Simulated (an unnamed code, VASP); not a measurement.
## Two plane-wave programs on NaCdBr3

INCAR

```
PREC     = Accurate       # precision mode
ENCUT    = 520            # plane-wave cutoff, eV
EDIFF    = 1E-6           # SCF threshold, eV
ISMEAR   = -1             # smearing method
SIGMA    = 0.02           # smearing width, eV
LREAL    = False          # projectors in reciprocal space
LASPH    = True           # aspherical terms in the spheres
NELM     = 80             # most SCF steps
ALGO     = Normal         # electronic algorithm
ISIF     = 2              # what is computed and relaxed
LWAVE    = False          # write WAVECAR
LCHARG   = True           # write CHGCAR
GGA      = PE             # functional
LELF     = True           # ELF
LVHAR    = True         
NBANDS   = 28             # bands
```

The input KPOINTS:

```
Automatic mesh
0
Gamma
  6 6 6
```

Contents of POSCAR:

```
NaCdBr3
1.0
    5.7372756583      0.0000000000      0.0000000000
    0.0000000000      5.7372756583      0.0000000000
    0.0000000000      0.0000000000      5.3150034004
Na Cd Br
1 1 3
Direct
    0.0000000000      0.0000000000      0.0000000000
    0.5000000000      0.5000000000      0.5000000000
    0.5000000000      0.5000000000      0.0000000000
    0.5000000000      0.0000000000      0.5000000000
    0.0000000000      0.5000000000      0.5000000000
```

Input for the unnamed code:

```yaml
crystal:
  lattice:
    - [5.7372756583, 0.0, 0.0]
    - [0.0, 5.7372756583, 0.0]
    - [0.0, 0.0, 5.3150034004]
  atoms:
    - { symbol: Na, position: [0.0, 0.0, 0.0] }
    - { symbol: Cd, position: [0.5, 0.5, 0.5] }
    - { symbol: Br, position: [0.5, 0.5, 0.0] }
    - { symbol: Br, position: [0.5, 0.0, 0.5] }
    - { symbol: Br, position: [0.0, 0.5, 0.5] }
kpoints:
  mp_grid: { grid: [6, 6, 6] }
  band_path:
    path: [[0.0, 0.0, 0.0], [0.0, 0.5, 0.0], [0.5, 0.5, 0.0], [0.5, 0.5, 0.5]]
    npoints: 1
hamiltonian:
  xc: pbe
scf:
  occupations: { method: fermi_dirac, width: 0.02 }
  n_extra_bands: 5
output:
  forces: true
  stress: true
  eigenvalues: true
```

Change from the starting cell: epitaxial_xy strain +5.0%.

Alike in both runs: task single point; functional PBE; k mesh 6 × 6 × 6; occupations fermi-dirac, width 0.02 eV; no spin polarisation.

|  | VASP | unnamed code |
| --- | --- | --- |
| version | VASP 6.6.1 | unnamed code |
| potentials or method | VASP PAW PBE potentials, release 64 (Na_pv, Cd, Br) | plane waves, PAW |
| plane-wave cutoff (eV) | 520 | 420 |
| valence electrons in the cell | 40 | 50 |

The unnamed code gave:

| Quantity | Value |
| --- | --- |
| pressure (GPa) | -0.7 |
| traceless stress, the component that is largest in VASP (GPa) | 1.48 |

Task: What did VASP give for the same quantities?

Result: Pressure (GPa): -0.6; traceless stress, the component that is largest in VASP (GPa): 1.54.

With one functional, cell and mesh, what is left measures potentials, basis and numerics. VASP's potentials hold 40 valence electrons a cell and the unnamed code's 50, so a difference there can come from the potentials and not from the codes.

Run times:

- unnamed code: 6.9 s of wall time on 2 threads of an Arm Neoverse V1, started by `dft run input.yaml --threads 2 --pin off --max-ram 2211MiB --backend cpu --events-out ev --progress --plain --runs-dir out`.

Each time is that of a single run on a shared host, so it is rough. A run may also have computed things that aren't shown. The unnamed code was a development build.
